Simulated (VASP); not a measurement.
# La3Hf2O3: single point with PBE

Crystal: La3Hf2O3.

```
La Hf O
1.0
     3.68294    2.12635    3.79306
    -3.68294    2.12635    3.79306
     0.00000   -4.25269    3.79306
La Hf O
3 2 3
Direct
  0.43812 0.91306 0.43812
  0.43812 0.43812 0.91306
  0.91306 0.43812 0.43812
  0.08631 0.08631 0.08631
  0.83676 0.83676 0.83676
  0.64782 0.13164 0.64782
  0.64782 0.64782 0.13164
  0.13164 0.64782 0.64782
```

The cell was generated, and may not be a known phase.

```json
{
 "Program": "VASP 6.6.1",
 "Task": "single point",
 "Functional": "PBE",
 "Potentials or basis": "VASP PAW PBE potentials, release 64 (La, Hf_pv, O)",
 "Cutoff": "600 eV",
 "k mesh": "3 × 3 × 3",
 "Occupations": "gaussian, width 0.2 eV",
 "Spin": "no spin polarisation"
}
```

| Item | Value |
| --- | --- |
| Pressure | 0.1 GPa |
| Largest force | 0.071 eV/Å |
| Band gap on the k mesh | zero (an odd number of electrons rules out a gap without spin polarisation) |

Forces in eV/Å, atoms in the order of the input:
```
La   0.002 -0.001  0.071
La   0.000  0.002  0.071
La  -0.002 -0.001  0.071
Hf   0.000  0.000 -0.036
Hf   0.000  0.000 -0.002
O    0.019 -0.011 -0.058
O    0.000  0.021 -0.058
O   -0.019 -0.011 -0.058
```

Stress tensor (GPa, compression positive):
```
 0.19  0.00  0.00
 0.00  0.19  0.00
 0.00  0.00 -0.12
```

Levels at points of the mesh, in eV from the Fermi level:
```
           k point  band 32  band 33  band 34  band 35  band 36  band 37  band 38  band 39
(0.00, 0.00, 0.00)    -1.32    -1.03    -1.03     0.12     0.12     0.24     0.59     0.59
```

Run time: 2.3 min on 1 thread of Intel Xeon 8481C (shared host), peak memory 0.36 GiB.

Caveat: the k points lie up to 0.38 Å⁻¹ apart, too coarse for converged energies and pressures of a metal; spin-orbit coupling is left out, which moves the levels of the heavy elements.
